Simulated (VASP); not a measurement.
# GaAs2 (P6/mmm) in VASP: relaxation of cell and atoms with PBE

Aim: the relaxation of cell and atoms of GaAs2 with PBE.

Everything below comes from runs of VASP 6.6.1. Logs are shortened: lines on timing, memory, paths and dates and some standing lists are left out, and cuts for length are marked.

## Step 1: The cell of the first run

The structure is hexagonal, space group P6/mmm (No. 191). The conventional cell has a = 4.582 Å, b = 4.582 Å, c = 4.334 Å, α = 90.00°, β = 90.00°, γ = 120.00°. Within 4.6 Å of Ga (site symmetry 6/mmm) lie 12 As at 3.42 Å and 8 Ga at 4.33 to 4.58 Å. As (site symmetry -6m2) has 3 As at 2.65 Å and 6 Ga at 3.42 Å within 3.5 Å.

The cell was generated, and may not be a known phase.

## Step 2: Relaxation of cell and atoms, PBE

File INCAR:

```
SYSTEM = GaAs2
ALGO = Normal
EDIFF = 1E-7
EDIFFG = -0.08
ENCUT = 500
GGA = PE
GGA_COMPAT = .False.
IBRION = 2
ISIF = 3
ISMEAR = 0
LASPH = .True.
LCHARG = .False.
LREAL = .False.
LWAVE = .False.
NELM = 120
NELMIN = 4
NSW = 36
PREC = Accurate
SIGMA = 0.2
```

File KPOINTS:

```
k-points
0
Gamma
  5 5 5
  0 0 0
```

File POSCAR:

```
GaAs2
1.0
    4.5817075900      0.0000000000      0.0000000000
   -2.2908537900      3.9678751600      0.0000000000
    0.0000000000      0.0000000000      4.3335155300
Ga As
1 2
Direct
    0.0000000000      0.0000000000      0.5000000000
    0.3333333300      0.6666666700      0.0000000000
    0.6666666700      0.3333333300      0.0000000000
```

Potentials or basis: VASP PAW PBE potentials, release 64 (Ga_d, As).

The run is started by

```console
$ cat potpaw_PBE.64/Ga_d/POTCAR potpaw_PBE.64/As/POTCAR > POTCAR
$ mpirun -np 1 vasp_std > vasp.out
```

OUTCAR:

```text
SYSTEM = GaAs2
   EDIFF = 1E-7
   EDIFFG = -0.08
   ENCUT = 500
   GGA = PE
   IBRION = 2
   ISIF = 3
   ISMEAR = 0
   LASPH = .True.
   LREAL = .False.
   NELM = 120
   NELMIN = 4
   NSW = 36
   PREC = Accurate

 ion  position               nearest neighbor table
   1  0.000  0.000  0.500-
   2  0.333  0.667  0.000-   3 2.65   3 2.65   3 2.65
   3  0.667  0.333  0.000-   2 2.65   2 2.65   2 2.65

  LATTYP: Found a hexagonal cell.
 ALAT       =     4.5817075900
 C/A-ratio  =     0.9458297905

  Lattice vectors:

 A1 = (   4.5817075900,   0.0000000000,   0.0000000000)
 A2 = (  -2.2908537900,   3.9678751600,   0.0000000000)
 A3 = (   0.0000000000,   0.0000000000,   4.3335155300)

Analysis of symmetry for initial positions (statically):
=====================================================================
 Subroutine PRICEL returns:
 Original cell was already a primitive cell.

 Routine SETGRP: Setting up the symmetry group for a
 hexagonal supercell.

 Subroutine GETGRP returns: Found 24 space group operations
 (whereof 24 operations were pure point group operations)
 out of a pool of 24 trial point group operations.

The static configuration has the point symmetry D_6h.

Analysis of symmetry for dynamics (positions and initial velocities):
=====================================================================
 Subroutine PRICEL returns:
 Original cell was already a primitive cell.

 Routine SETGRP: Setting up the symmetry group for a
 hexagonal supercell.

 Subroutine GETGRP returns: Found 24 space group operations
 (whereof 24 operations were pure point group operations)
 out of a pool of 24 trial point group operations.

The dynamic configuration has the point symmetry D_6h.

 Subroutine INISYM returns: Found 24 space group operations
 (whereof 24 operations are pure point group operations),
 and found     1 'primitive' translations

----------------------------------------------------------------------------------------

                                     Primitive cell

  volume of cell :      78.7818

  direct lattice vectors                    reciprocal lattice vectors
     4.581707590  0.000000000  0.000000000     0.218259236  0.126012029  0.000000000
    -2.290853790  3.967875160  0.000000000     0.000000000  0.252024058  0.000000000
     0.000000000  0.000000000  4.333515530     0.000000000  0.000000000  0.230759528

  length of vectors
     4.581707590  4.581707583  4.333515530     0.252024058  0.252024058  0.230759528

  position of ions in fractional coordinates (direct lattice)
     0.000000000  0.000000000  0.500000000
     0.333333330  0.666666670  0.000000000
     0.666666670  0.333333330  0.000000000

  ion indices of the primitive-cell ions
   primitive index   ion index
                 1           1
                 2           2
                 3           3

----------------------------------------------------------------------------------------

 KPOINTS: k-points

Automatic generation of k-mesh.
 Grid dimensions read from file:
 generate k-points for:    5    5    5

 Generating k-lattice:

  Cartesian coordinates                     Fractional coordinates (reciprocal lattice)
     0.043651847  0.025202406  0.000000000     0.200000000 -0.000000000  0.000000000
     0.000000000  0.050404812  0.000000000     0.000000000  0.200000000  0.000000000
     0.000000000  0.000000000  0.046151906     0.000000000  0.000000000  0.200000000

  Length of vectors
     0.050404812  0.050404812  0.046151906

  Shift w.r.t. Gamma in fractional coordinates (k-lattice)
     0.000000000  0.000000000  0.000000000

 Subroutine IBZKPT returns following result:
 ===========================================

 Found     15 irreducible k-points:

 Following reciprocal coordinates:
            Coordinates               Weight
  0.000000  0.000000  0.000000      1.000000
  0.200000  0.000000  0.000000      6.000000
  0.400000  0.000000  0.000000      6.000000
  0.200000  0.200000  0.000000      6.000000
  0.400000  0.200000  0.000000      6.000000
  0.000000  0.000000  0.200000      2.000000
  0.200000  0.000000  0.200000     12.000000
  0.400000  0.000000  0.200000     12.000000
  0.200000  0.200000  0.200000     12.000000
  0.400000  0.200000  0.200000     12.000000
  0.000000  0.000000  0.400000      2.000000
  0.200000  0.000000  0.400000     12.000000
  0.400000  0.000000  0.400000     12.000000
  0.200000  0.200000  0.400000     12.000000
  0.400000  0.200000  0.400000     12.000000
   k-points           NKPTS =     15   k-points in BZ     NKDIM =     15   number of bands    NBANDS=     15
   number of dos      NEDOS =    301   number of ions     NIONS =      3
   total plane-waves  NPLWV =  41472
   dimension x,y,z NGX =    36 NGY =   36 NGZ =   32
   dimension x,y,z NGXF=    72 NGYF=   72 NGZF=   64
   ions per type =               1   2
   NGX,Y,Z   is equivalent  to a cutoff of  13.06, 13.06, 12.28 a.u.
   NGXF,Y,Z  is equivalent  to a cutoff of  26.12, 26.12, 24.55 a.u.
 SYSTEM =  GaAs2
   PREC   = accura    normal or accurate (medium, high low for compatibility)
   ISTART =      0    job   : 0-new  1-cont  2-samecut
   ICHARG =      2    charge: 1-file 2-atom 10-const
   ISPIN  =      1    spin polarized calculation?
   LNONCOLLINEAR =      F non collinear calculations
   LSORBIT =      F    spin-orbit coupling
   LASPH  =      T    aspherical Exc in radial PAW
   ENCUT  =  500.0 eV  36.75 Ry    6.06 a.u.   8.35  8.35  7.90*2*pi/ulx,y,z
   NELM   =    120;   NELMIN=  4; NELMDL= -5     # of ELM steps
   EDIFF  = 0.1E-06   stopping-criterion for ELM
   LREAL  =      F    real-space projection
   EDIFFG = -.8E-01   stopping-criterion for IOM
   NSW    =     36    number of steps for IOM
   IBRION =      2    ionic relax: 0-MD 1-quasi-New 2-CG
   NFREE  =      1    steps in history (QN), initial steepest desc. (CG)
   ISIF   =      3    stress and relaxation
   ISYM   =      2    0-nonsym 1-usesym 2-fastsym
   POTIM  = 0.5000    time-step for ionic-motion
   TEBEG  =    0.0;   TEEND  =   0.0 temperature during run
   PSTRESS=    0.0 pullay stress
   NELECT =      23.0000    total number of electrons
   NUPDOWN=      -1.0000    fix difference up-down
   EMIN   =  10.00;   EMAX   =-10.00  energy-range for DOS
   EFERMI =   0.00;   METHOD = LEGACY
   ISMEAR =     0;   SIGMA  =   0.20  broadening in eV -4-tet -1-fermi 0-gaus
   EFERMI_NEDOS =   21; number of points for ismear=-14 and -15
   IALGO  =     38    algorithm
   IMIX   =      4    mixing-type and parameters
     AMIX     =   0.40;   BMIX     =  1.00
     AMIX_MAG =   1.60;   BMIX_MAG =  1.00
  volume/ion in A,a.u.               =      26.26       177.22
  Fermi-wavevector in a.u.,A,eV,Ry     =   1.086031  2.052301 16.047571  1.179463
  Thomas-Fermi vector in A             =   2.222158
   LORBIT       =      0    0 simple, 1 ext, 2 COOP (PROOUT), +10 PAW based schemes
   GGA     = PE    functional components
   LHFCALC =     F    Hartree Fock is set to
   AEXX    =    0.0000 exact exchange contribution
   IVDW    =     0    specifies the selected vdW correction
   LEPSILON=     F    determine dielectric tensor
   LRPA    =     F    only Hartree local field effects (RPA)
 conjugate gradient relaxation of ions
 non-spin polarized calculation
 Gauss-broadening in eV      SIGMA  =   0.20
  energy-cutoff  :      500.00
  volume of cell :       78.78
 maximum number of plane-waves:      2026
 NGX is ok and might be reduce to    36

--------------------------------------- Ionic step        1  -------------------------------------------

 number of electron      23.0000004 magnetization

 Free energy of the ion-electron system (eV)
  ---------------------------------------------------
  ext. energy  EPLUGINS =         0.00000000
  ---------------------------------------------------
  free energy    TOTEN  =       -11.26774825 eV

  energy without entropy =      -11.24071702  energy(sigma->0) =      -11.25423264

------------------------ aborting loop because EDIFF is reached ----------------------------------------

  FORCE on cell =-STRESS in cart. coord.  units (eV):
  Direction    XX          YY          ZZ          XY          YZ          ZX
  --------------------------------------------------------------------------------------
  -------------------------------------------------------------------------------------
  Total       -1.3550265     -1.3550265     -1.1628922     -0.0000000      0.0000000      0.0000000
  in kB      -27.5570454    -27.5570453    -23.6496283     -0.0000000      0.0000000      0.0000000
  external PRESSURE =     -26.2545730 kB  Pullay stress =       0.0000000 kB
[... 92 lines left out ...]
  FREE ENERGIE OF THE ION-ELECTRON SYSTEM (eV)
  ---------------------------------------------------
  free  energy   TOTEN  =       -11.3114198584 eV

  energy  without entropy=      -11.2818753489  energy(sigma->0) =      -11.29664760

 E-fermi :   4.3190     XC(G=0):  -9.8302

 val. band max:        4.3130304374   @ k =   0.4000   0.2000   0.0000
 cond. band min:       4.3841508229   @ k =   0.2000   0.0000   0.4000
 fundamental gap:      0.0711203855
 Fermi energy:         4.3190049262

 k-point     1 :       0.0000    0.0000    0.0000
  band No.  band energies     occupation
      1     -10.4411      2.00000
      2     -10.4262      2.00000
      3     -10.4262      2.00000
      4     -10.4256      2.00000
      5     -10.4256      2.00000
      6      -9.2874      2.00000
      7      -2.7035      2.00000
      8       0.2828      2.00000
      9       0.7528      2.00000
     10       0.7528      2.00000
     11       1.8168      2.00000
     12       3.5880      2.00000
     13       3.5880      2.00000
     14       7.2566      0.00000
     15       8.1280      0.00000
[... 235 lines left out ...]
 k-point    15 :       0.4000    0.2000    0.4000
  band No.  band energies     occupation
      1     -10.4604      2.00000
      2     -10.4451      2.00000
      3     -10.4239      2.00000
      4     -10.4183      2.00000
      5     -10.4139      2.00000
      6      -7.0625      2.00000
      7      -6.1193      2.00000
      8      -1.4754      2.00000
      9      -0.0367      2.00000
     10       0.6828      2.00000
     11       2.2744      2.00000
     12       3.4245      2.00000
     13       6.4084      0.00000
     14       7.3495      0.00000
     15       7.9274      0.00000

[... ionic steps 4 to 19 ...]

--------------------------------------- Ionic step       20  -------------------------------------------

 number of electron      22.9999987 magnetization

------------------------ aborting loop because EDIFF is reached ----------------------------------------

  FORCE on cell =-STRESS in cart. coord.  units (eV):
  Direction    XX          YY          ZZ          XY          YZ          ZX
  --------------------------------------------------------------------------------------
  -------------------------------------------------------------------------------------
  Total        0.0453914      0.0453914      0.4387080      0.0000000      0.0000000     -0.0000000
  in kB        1.2169010      1.2169010     11.7613422      0.0000000      0.0000000     -0.0000000
  external PRESSURE =       4.7317147 kB  Pullay stress =       0.0000000 kB
[... 59 lines left out ...]
  energy  without entropy=      -11.5417764626  energy(sigma->0) =      -11.55847340

--------------------------------------- Ionic step       22  -------------------------------------------

 number of electron      22.9999990 magnetization

 Free energy of the ion-electron system (eV)
  ---------------------------------------------------
  ext. energy  EPLUGINS =         0.00000000
  ---------------------------------------------------
  free energy    TOTEN  =       -11.57637334 eV

  energy without entropy =      -11.54443718  energy(sigma->0) =      -11.56040526

 E-fermi :   5.5087     XC(G=0): -10.5918

 val. band max:        5.3847720734   @ k =   0.4000   0.0000   0.2000
 cond. band min:       5.5139518567   @ k =   0.2000   0.2000   0.4000
 fundamental gap:      0.1291797832
 Fermi energy:         5.5086964827

 k-point     1 :       0.0000    0.0000    0.0000
  band No.  band energies     occupation
      1      -9.2037      2.00000
      2      -9.0955      2.00000
      3      -9.0955      2.00000
      4      -9.0336      2.00000
      5      -9.0336      2.00000
      6      -8.3248      2.00000
      7      -3.3430      2.00000
      8       1.0096      2.00000
      9       1.4962      2.00000
     10       1.4962      2.00000
     11       3.1991      2.00000
     12       3.1991      2.00000
     13       7.5827      0.00000
     14      11.1280      0.00000
     15      12.4000      0.00000
[... 280 lines left out ...]
  FREE ENERGIE OF THE ION-ELECTRON SYSTEM (eV)
  ---------------------------------------------------
  free  energy   TOTEN  =       -11.5763733383 eV

  energy  without entropy=      -11.5444371766  energy(sigma->0) =      -11.56040526

 reached required accuracy - stopping structural energy minimisation
```

Run time: 6.3 min. Hardware: 1 thread of Intel Xeon 8481C, shared host; peak memory 0.21 GiB.

Results:

```yaml
Free_energy: -11.5764 eV
Relaxed_volume: 19.95 Å³/atom
Relaxed_cell: a = 4.813 Å, b = 4.813 Å, c = 2.984 Å, α = 90.00°, β = 90.00°, γ = 120.00°
Space_group_after_relaxing_to_0.1_Å: P6/mmm (No. 191)
Energy_gained_by_relaxing: 102.9 meV/atom
Ionic_steps: 22
Pressure_after_relaxing: 0.3 GPa
Band_gap_on_the_k_mesh: zero (an odd number of electrons rules out a gap without spin polarisation)
```

Stress tensor (GPa, compression positive):
```
0.28 0.00 0.00
0.00 0.28 0.00
0.00 0.00 0.41
```

The path:
```csv
step,energy change (eV),largest force (eV/Å),pressure (GPa),volume (Å³)
1,0.0000,0.0000,-2.63,78.78
2,-0.0436,0.0000,-0.23,73.98
3,-0.0437,0.0000,-0.10,73.74
4,-0.0597,0.0000,-0.09,72.62
5,-0.0982,0.0000,0.13,69.21
6,-0.1111,0.0000,1.42,62.18
7,-0.1359,0.0000,-1.56,64.53
8,-0.1359,0.0000,-1.60,64.56
9,-0.1485,0.0000,-2.14,64.68
10,-0.2166,0.0000,-3.49,64.93
11,-0.2139,0.0000,-4.16,64.78
12,-0.2428,0.0000,-4.03,64.98
13,-0.2511,0.0000,-3.86,64.66
14,-0.2561,0.0000,-3.62,64.29
15,-0.2580,0.0000,-3.13,63.53
16,-0.2681,0.0000,-2.75,63.10
17,-0.2915,0.0000,-1.54,61.79
18,-0.3052,0.0000,1.05,59.22
19,-0.3065,0.0000,0.40,59.84
20,-0.3065,0.0000,0.47,59.76
21,-0.3074,0.0000,0.42,59.79
22,-0.3086,0.0000,0.32,59.86
```

Final structure:
```yaml
crystal:
  lattice:
    - [4.81284, 0.00000, 0.00000]
    - [-2.40642, 4.16804, 0.00000]
    - [0.00000, 0.00000, 2.98419]
  atoms:
    - { symbol: Ga, position: [0.00000, 0.00000, 0.50000] }
    - { symbol: As, position: [0.33333, 0.66667, 0.00000] }
    - { symbol: As, position: [0.66667, 0.33333, 0.00000] }
```

Levels at points of the mesh, in eV from the Fermi level:
```
           k point  band 9  band 10  band 11  band 12  band 13  band 14  band 15
(0.00, 0.00, 0.00)   -4.01    -4.01    -2.31    -2.31     2.07     5.62     6.89
```

Caveat: the volume moved by over 15 % at a fixed basis, so the end points are rough; an odd number of electrons without spin polarisation forces a metal; a magnetic or distorted state may lie lower.

The gap in the log of VASP goes by the Fermi energy; the results here count the filled bands.